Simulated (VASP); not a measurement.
Write the native input for VASP 6.6.1 that does the following.

```yaml
Task: single point
Functional: PBE
Dispersion: D3(BJ)
Potentials_or_basis: VASP PAW PBE potentials, release 64 (Al, P, H)
Cutoff: 400 eV
k_mesh: 9 × 9 × 1
Occupations: gaussian, width 0.05 eV
Spin: collinear spin
Starting_moments: "[0.0, 0.0, 1.0] μB"
Dipole_correction: yes
Further_INCAR_settings: ALGO = Normal; EDIFF = 1e-06; NBANDS = 16; NELMDL = -8
```

The structure of AlPH lies in POSCAR:

```
AlPH
1.0
    3.9263056458      0.0000000000      0.0000000000
   -1.9631528229      3.4002804323      0.0000000000
    0.0000000000      0.0000000000     17.0087508995
Al P H
1 1 1
Direct
    0.3333333333      0.6666666667      0.2356875542
    0.6666666667      0.3333333333      0.2351730602
    1.2222222222     -0.2222222222      0.4279415310
```

These files were run (other wordings do the same):

INCAR

```
ALGO = Normal
DIPOL = 0.5 0.5 0.300
EDIFF = 1E-6
ENCUT = 400
GGA = PE
GGA_COMPAT = False
IDIPOL = 3
ISIF = 2
ISMEAR = 0
ISPIN = 2
IVDW = 12
LASPH = True
LCHARG = False
LDIPOL = True
LORBIT = 11
LREAL = False
LWAVE = False
MAGMOM = 0 0 1
NBANDS = 16
NELM = 200
NELMDL = -8
PREC = Accurate
SIGMA = 0.05
```

KPOINTS

```
k-points
0
Gamma
  9 9 1
```

Potentials or basis: VASP PAW PBE potentials, release 64 (Al, P, H).

Command:

```bash
$ cat potpaw_PBE.64/Al/POTCAR potpaw_PBE.64/P/POTCAR potpaw_PBE.64/H/POTCAR > POTCAR
$ mpirun -np 1 vasp_std > vasp.out
```

It gave:

| Quantity | Value |
| --- | --- |
| Largest force | 0.063 eV/Å |
| Band gap on the k mesh | 2.01 eV (least direct gap 2.46 eV) |
| Net moment | 1.00 μB per cell |
| Site moments | Al -0.00; P +0.02; H +0.38 μB |
| Valence electrons inside the program's atomic spheres | Al 0.79; P 2.60; H 0.38 |
| Dispersion energy per atom | -0.097 eV |

Wall time 7.2 min on 1 thread of Intel Xeon 8259CL, with other jobs on the host, peak memory 0.41 GiB.
